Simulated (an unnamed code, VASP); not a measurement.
Two plane-wave programs on AlTlCl3

```
Al Tl Cl
1.0
     3.59887    2.07781    5.87152
    -3.59887    2.07781    5.87152
     0.00000   -4.15561    5.87152
Al Tl Cl
2 2 6
Direct
  0.50000 0.50000 0.50000
  0.00000 0.00000 0.00000
  0.75000 0.75000 0.75000
  0.25000 0.25000 0.25000
  0.76738 0.25000 0.73262
  0.73262 0.76738 0.25000
  0.25000 0.73262 0.76738
  0.23262 0.75000 0.26738
  0.26738 0.23262 0.75000
  0.75000 0.26738 0.23262
```

Alike in both runs: functional PBE; k mesh 6 × 6 × 6; occupations gaussian, width 0.1 eV; no spin polarisation.

The unnamed code relaxed the structure, and its values are those at the end. VASP's run is a single point on that final structure, the one shown.

|  | VASP | unnamed code |
| --- | --- | --- |
| version | VASP 6.6.1 | unnamed code |
| potentials or method | VASP PAW PBE potentials, release 64 (Al, Tl_d, Cl) | scalar-relativistic, plane waves, PAW |
| plane-wave cutoff (eV) | 520 | 420 |
| valence electrons in the cell | 74 | 74 |

|  | VASP | unnamed code | unnamed code less VASP |
| --- | --- | --- | --- |
| gap on the k mesh at the Fermi level (eV) | none | none | - |
| pressure (GPa) | 0.0 | 0.0 | +0.05 |

A gap of «none» marks a metal or a gap that the smearing closes.

Neither program's run includes spin-orbit coupling.

Time and hardware:

|  | unnamed code | VASP |
| --- | --- | --- |
| wall time | 116 s | not given |
| run on | 1 thread | 1 core |
| processor | AMD EPYC (Zen 3) | AMD EPYC 9R14 (Zen 4) |
| launch command | `dft run input.yaml --threads 1 --pin off --max-ram 2560MiB --backend cpu --events-out ev --progress --plain --runs-dir out` | `mpirun -np 1 vasp_std > vasp.out` |

Each run was timed once on a shared host, so it is rough. The unnamed code's time covers its whole relaxation, of 2 steps. The unnamed code was a development build.
